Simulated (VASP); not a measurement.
Input of a VASP 6.6.1 run:

The input INCAR:

```
  PREC = Accurate
  ENCUT = 520
  EDIFF = 1E-6
  ISMEAR = -1
  SIGMA = 0.01
  LREAL = Auto
  LASPH = True
  NELM = 80
  ALGO = Normal
  ISIF = 2
  LWAVE = False
  LCHARG = False
  GGA = PE
  NBANDS = 277
  LUSENCCL = False
```

KPOINTS

```
regular mesh
0
Gamma
  2 2 2
```

POSCAR

```
Ga26BiAs27
1.0
    0.0000000000      8.4805500000      8.4805500000
    8.4805500000      0.0000000000      8.4805500000
    8.4805500000      8.4805500000      0.0000000000
Bi Ga As
1 26 27
Direct
    0.0000000000      0.0000000000      0.0000000000
   -0.0011951642     -0.0011951642      0.3387746648
   -0.0011951642     -0.0011951642      0.6636156635
   -0.0011951642      0.3387746648     -0.0011951642
   -0.0005820627      0.3335273542      0.3335273542
   -0.0011951642      0.3387746648      0.6636156635
   -0.0011951642      0.6636156635     -0.0011951642
   -0.0011951642      0.6636156635      0.3387746648
   -0.0002126489      0.6667375496      0.6667375496
    0.3387746648     -0.0011951642     -0.0011951642
    0.3335273542     -0.0005820627      0.3335273542
    0.3387746648     -0.0011951642      0.6636156635
    0.3335273542      0.3335273542     -0.0005820627
    0.3335273542      0.3335273542      0.3335273542
    0.3335918277      0.3335918277      0.6664081723
    0.3387746648      0.6636156635     -0.0011951642
    0.3335918277      0.6664081723      0.3335918277
    0.3335918277      0.6664081723      0.6664081723
    0.6636156635     -0.0011951642     -0.0011951642
    0.6636156635     -0.0011951642      0.3387746648
    0.6667375496     -0.0002126489      0.6667375496
    0.6636156635      0.3387746648     -0.0011951642
    0.6664081723      0.3335918277      0.3335918277
    0.6664081723      0.3335918277      0.6664081723
    0.6667375496      0.6667375496     -0.0002126489
    0.6664081723      0.6664081723      0.3335918277
    0.6667375496      0.6667375496      0.6667375496
    0.0933812486      0.0933812486      0.0933812486
    0.0835459015      0.0835459015      0.4164540985
    0.0933812486      0.0933812486      0.7198562543
    0.0835459015      0.4164540985      0.0835459015
    0.0835459015      0.4164540985      0.4164540985
    0.0837277919      0.4168798932      0.7496961574
    0.0933812486      0.7198562543      0.0933812486
    0.0837277919      0.7496961574      0.4168798932
    0.0837277919      0.7496961574      0.7496961574
    0.4164540985      0.0835459015      0.0835459015
    0.4164540985      0.0835459015      0.4164540985
    0.4168798932      0.0837277919      0.7496961574
    0.4164540985      0.4164540985      0.0835459015
    0.4166994280      0.4166994280      0.4166994280
    0.4166994280      0.4166994280      0.7499017160
    0.4168798932      0.7496961574      0.0837277919
    0.4166994280      0.7499017160      0.4166994280
    0.4168798932      0.7496961574      0.7496961574
    0.7198562543      0.0933812486      0.0933812486
    0.7496961574      0.0837277919      0.4168798932
    0.7496961574      0.0837277919      0.7496961574
    0.7496961574      0.4168798932      0.0837277919
    0.7499017160      0.4166994280      0.4166994280
    0.7496961574      0.4168798932      0.7496961574
    0.7496961574      0.7496961574      0.0837277919
    0.7496961574      0.7496961574      0.4168798932
    0.7500000000      0.7500000000      0.7500000000
```

Potentials or basis: VASP PAW PBE potentials, release 64 (Bi_d, Ga_d, As).

The run is started by

```bash
$ cat potpaw_PBE.64/Bi_d/POTCAR potpaw_PBE.64/Ga_d/POTCAR potpaw_PBE.64/As/POTCAR > POTCAR
$ mpirun -np 1 vasp_std > vasp.out
```

Question: Predict the largest force.

Answer: 0.014 eV/Å.

Question: Estimate the band gap on the k mesh.

Answer: Zero (bands 244 and 245 overlap by 0.23 eV).

Question: Predict the pressure.

Answer: 5.1 GPa.

Forces in eV/Å, atoms in the order of the input:
```
Bi   0.000  0.000  0.000
Ga   0.001  0.001 -0.014
Ga  -0.001 -0.001 -0.014
Ga   0.001 -0.014  0.001
Ga  -0.001  0.001  0.001
Ga   0.014 -0.001  0.001
Ga  -0.001 -0.014 -0.001
Ga   0.014  0.001 -0.001
Ga   0.000  0.000  0.000
Ga  -0.014  0.001  0.001
Ga   0.001 -0.001  0.001
Ga  -0.001  0.014  0.001
Ga   0.001  0.001 -0.001
Ga  -0.001 -0.001 -0.001
Ga   0.000  0.000  0.003
Ga  -0.001  0.001  0.014
Ga   0.000  0.003  0.000
Ga  -0.003  0.000  0.000
Ga  -0.014 -0.001 -0.001
Ga   0.001  0.014 -0.001
Ga   0.000  0.000  0.000
Ga   0.001 -0.001  0.014
Ga   0.003  0.000  0.000
Ga   0.000 -0.003  0.000
Ga   0.000  0.000  0.000
Ga   0.000  0.000 -0.003
Ga   0.000  0.000  0.000
As  -0.002 -0.002 -0.002
As   0.000  0.000  0.013
As   0.002  0.002 -0.002
As   0.000  0.013  0.000
As  -0.013  0.000  0.000
As  -0.004  0.004  0.007
As   0.002 -0.002  0.002
As  -0.004  0.007  0.004
As  -0.007  0.004  0.004
As   0.013  0.000  0.000
As   0.000 -0.013  0.000
As   0.004 -0.004  0.007
As   0.000  0.000 -0.013
As  -0.001 -0.001 -0.001
As   0.001  0.001 -0.001
As   0.004  0.007 -0.004
As   0.001 -0.001  0.001
As  -0.007 -0.004 -0.004
As  -0.002  0.002  0.002
As   0.007 -0.004  0.004
As   0.004 -0.007  0.004
As   0.007  0.004 -0.004
As  -0.001  0.001  0.001
As  -0.004 -0.007 -0.004
As   0.004  0.004 -0.007
As  -0.004 -0.004 -0.007
As   0.000  0.000  0.000
```

Caveat: spin-orbit coupling is left out, which moves the levels of the heavy elements.

Cost: the PBE single point behind this (54 atoms in its input) took 2.7 min on one NVIDIA H100 GPU, with one MPI rank of Intel Xeon 8481C. The host was shared with other jobs.
